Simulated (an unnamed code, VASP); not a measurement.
# One calculation of Fe, two programs

INCAR

```
SYSTEM = Fe
PREC = Accurate ; ENCUT = 520
EDIFF = 1E-7 ; ISMEAR = -1
SIGMA = 0.1 ; LREAL = .FALSE.
LASPH = .TRUE. ; NELM = 100
ALGO = Normal ; ISIF = 2
LWAVE = .FALSE. ; LCHARG = .FALSE.
NBANDS = 10
```

File KPOINTS:

```
Automatic mesh
0
G
  27 27 27
  0 0 0
```

File POSCAR:

```
Fe
1.0
   -1.3848986995      1.3848986995      1.3848986995
    1.3848986995     -1.3848986995      1.3848986995
    1.3848986995      1.3848986995     -1.3848986995
Fe
1
Direct
    0.0000000000      0.0000000000      0.0000000000
```

Input for the unnamed code:

```yaml
crystal:
  lattice:
    - [-1.3848986995, 1.3848986995, 1.3848986995]
    - [1.3848986995, -1.3848986995, 1.3848986995]
    - [1.3848986995, 1.3848986995, -1.3848986995]
  atoms:
    - { symbol: Fe, position: [0.0, 0.0, 0.0] }
hamiltonian:
  xc: lda
  pseudopotentials:
    kind: paw
    paw:
      Fe: "pseudopotentials/Fe.paw"
basis:
  ecutwfc: 420
  fft_grid_basis: typed
kpoints:
  mp_grid: { grid: [27, 27, 27], shift: [0, 0, 0] }
magnetization:
  spin_polarized: false
scf:
  occupations: { method: fermi_dirac, width: 0.1 }
output:
  stress: true
```

Alike in both runs: task single point; functional LDA; k mesh 27 × 27 × 27; occupations fermi-dirac, width 0.1 eV; no spin polarisation.

|  | VASP | unnamed code |
| --- | --- | --- |
| version | VASP 6.6.1 | unnamed code |
| potentials or method | VASP PAW LDA potentials, release 64 (Fe), cutoff 520 eV | plane waves (420 eV) with PAW, scalar-relativistic |
| valence electrons in the cell | 8 | 16 |

VASP gave:

| Item | Value |
| --- | --- |
| pressure (GPa) | -20.7 |

Q: Estimate the unnamed code's values.

A: Pressure (GPa): -20.6.

LDA's correlation is that of Perdew and Zunger in VASP and of Perdew and Wang (1992) in the unnamed code. VASP's potentials hold 8 valence electrons a cell and the unnamed code's 16, so a difference there can come from the potentials and not from the codes.
